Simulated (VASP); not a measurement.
Set up this calculation in VASP 6.6.1, as the native input.

```yaml
Task: single point
Functional: LDA
Potentials_or_basis: VASP PAW LDA potentials, release 64 (W_sv)
Cutoff: 500 eV
k_mesh: 18 × 18 × 18
Occupations: gaussian, width 0.1 eV
Spin: no spin polarisation
Dipole_correction: no
Further_INCAR_settings: ALGO = Normal; EDIFF = 1e-06; NBANDS = 13
```

The structure of W lies in POSCAR:

```
W
1.0
   -1.5679295929      1.5679295929      1.5679295929
    1.5679295929     -1.5679295929      1.5679295929
    1.5679295929      1.5679295929     -1.5679295929
W
1
Direct
    0.0000000000      0.0000000000      0.0000000000
```

The input as run:

INCAR

```
SYSTEM = W
PREC = Accurate
ENCUT = 500
EDIFF = 1E-6
ISMEAR = 0
SIGMA = 0.1
LREAL = .False.
LASPH = .True.
NELM = 120
ALGO = Normal
ISIF = 2
LWAVE = .False.
LCHARG = .True.
GGA = CA
LELF = .True.
LVHAR = .True.
NBANDS = 13
GGA_COMPAT = .False.
```

KPOINTS

```
Automatic mesh
0
Gamma
  18 18 18
  0 0 0
```

Potentials or basis: VASP PAW LDA potentials, release 64 (W_sv).

Run with:

```bash
$ cat potpaw_LDA.64/W_sv/POTCAR > POTCAR
$ mpirun -np 1 vasp_std > vasp.out
```

It gave:

```
Pressure               : 2.0 GPa
Band gap on the k mesh : zero (bands 7 and 8 overlap by 6.66 eV)
```

Caveat: spin-orbit coupling is left out, which moves the levels of the heavy elements.

It took 48 s on 1 thread of Intel Xeon 8481C, on a shared host, peak memory 0.15 GiB.
